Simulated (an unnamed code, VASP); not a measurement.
# MoH2: VASP beside the unnamed code

```
H Mo
1.0
     0.00013    2.20522    2.20641
     2.20463    2.20551   -0.00017
    -2.20512    4.41158   -2.20769
H Mo
4 2
Direct
  0.12501 0.12472 0.62526
  0.62447 0.62510 0.12521
  0.37526 0.37521 0.87473
  0.87530 0.87494 0.37479
  0.99974 0.00023 0.00005
  0.50022 0.49981 0.49996
```

Change from the starting cell: cell x2, atoms moved at random (sigma 0.15 Å) and cell strained at random (1.5 %), then relaxed without symmetry.

Alike in both runs: functional PBE; k mesh 12 × 12 × 12; occupations gaussian, width 0.2 eV; no spin polarisation.

The unnamed code relaxed the structure, and its values are those at the end. VASP's run is a single point on that final structure, the one shown.

|  | VASP | unnamed code |
| --- | --- | --- |
| version | VASP 6.6.1 | unnamed code |
| potentials or method | VASP PAW PBE potentials, release 64 (H, Mo_sv) | scalar-relativistic, plane waves, PAW |
| plane-wave cutoff (eV) | 520 | 420 |
| valence electrons in the cell | 32 | 32 |

VASP gave:

* gap on the k mesh at the Fermi level (eV): none
* pressure (GPa): 0.1
* rms of the force components (eV/Å): 0.003

**Question.** Which values does the unnamed code return?

**Answer.** gap on the k mesh at the Fermi level (eV): none; pressure (GPa): -0.1; rms of the force components (eV/Å): 0.003.

A gap of «none» marks a metal or a gap that the smearing closes. The functional is the same, so the differences come from potentials, cutoffs and numerics.

Run times:

- unnamed code: 208 s of wall time on 1 thread of an Intel Xeon 6975P-C (Granite Rapids), started by `dft run input.yaml --threads 1 --pin off --max-ram 2560MiB --backend cpu --events-out ev --progress --plain --runs-dir out`.

Each time is that of a single run on a shared host, so it is rough. The unnamed code's time covers its whole relaxation, of 5 steps. The unnamed code was a development build.
